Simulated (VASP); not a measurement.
Set up this calculation in VASP 6.6.1, as the native input.

| Property | Result |
| --- | --- |
| Task | relaxation of cell and atoms |
| Functional | PBE |
| Potentials or basis | VASP PAW PBE potentials, release 64 (Be, Cd, O) |
| Cutoff | 600 eV |
| k mesh | 4 × 4 × 4 |
| Occupations | gaussian, width 0.15 eV |
| Spin | no spin polarisation |
| Dipole correction | no |
| Further INCAR settings | ALGO = Normal; EDIFF = 1e-07; IBRION = 2; EDIFFG = -0.08; NSW = 36; ISIF = 3 |

The structure of BeCdO2 lies in POSCAR:

```
BeCdO2
1.0
    3.3542493500      0.0000000000      0.0000000000
    0.0000000000      1.8437842700      4.6357828000
    0.0000000000     -1.8437842700      4.6357828000
Be Cd O
1 1 2
Direct
    0.0000000000      0.9339680100      0.9339680100
    0.5000000000      0.0690531400      0.0690531400
    0.0000000000      0.6410281700      0.6410281700
    0.5000000000      0.3559506800      0.3559506800
```

The cell was generated, and may not be a known phase.

The input as run:

INCAR

```
SYSTEM = BeCdO2
ALGO = Normal ; EDIFF = 1E-7
EDIFFG = -0.08 ; ENCUT = 600
GGA = PE ; GGA_COMPAT = .False.
IBRION = 2 ; ISIF = 3
ISMEAR = 0 ; LASPH = .True.
LCHARG = .False. ; LREAL = .False.
LWAVE = .False. ; NELM = 120
NELMIN = 4 ; NSW = 36
PREC = Accurate ; SIGMA = 0.15
```

KPOINTS

```
k-points
0
Gamma
  4 4 4
  0 0 0
```

Potentials or basis: VASP PAW PBE potentials, release 64 (Be, Cd, O).

The run is started by

```sh
$ cat potpaw_PBE.64/Be/POTCAR potpaw_PBE.64/Cd/POTCAR potpaw_PBE.64/O/POTCAR > POTCAR
$ mpirun -np 1 vasp_std > vasp.out
```

Results of the run:

```
Relaxed volume                        : 10.51 Å³/atom
Relaxed cell                          : a = 2.904 Å, b = 5.294 Å, c = 5.294 Å, α = 31.10°, β = 90.00°, γ = 90.00°
Space group after relaxing (to 0.1 Å) : Amm2 (No. 38)
Energy gained by relaxing             : 1707.6 meV/atom
Ionic steps                           : 25
Pressure after relaxing               : -0.1 GPa
Largest force after relaxing          : 0.075 eV/Å
Band gap on the k mesh                : 0.87 eV (least direct gap 1.14 eV)
```

Caveat: the k points lie up to 0.57 Å⁻¹ apart in the final cell; the volume moved by over 15 % at a fixed basis, so the end points are rough; the relaxation stopped at a loose force limit of 0.08 eV/Å, so its end isn't a converged minimum.

Run time: 8.2 min on 1 thread of Intel(R) Xeon(R) Processor (Emerald Rapids), with other jobs on the host, peak memory 0.24 GiB.
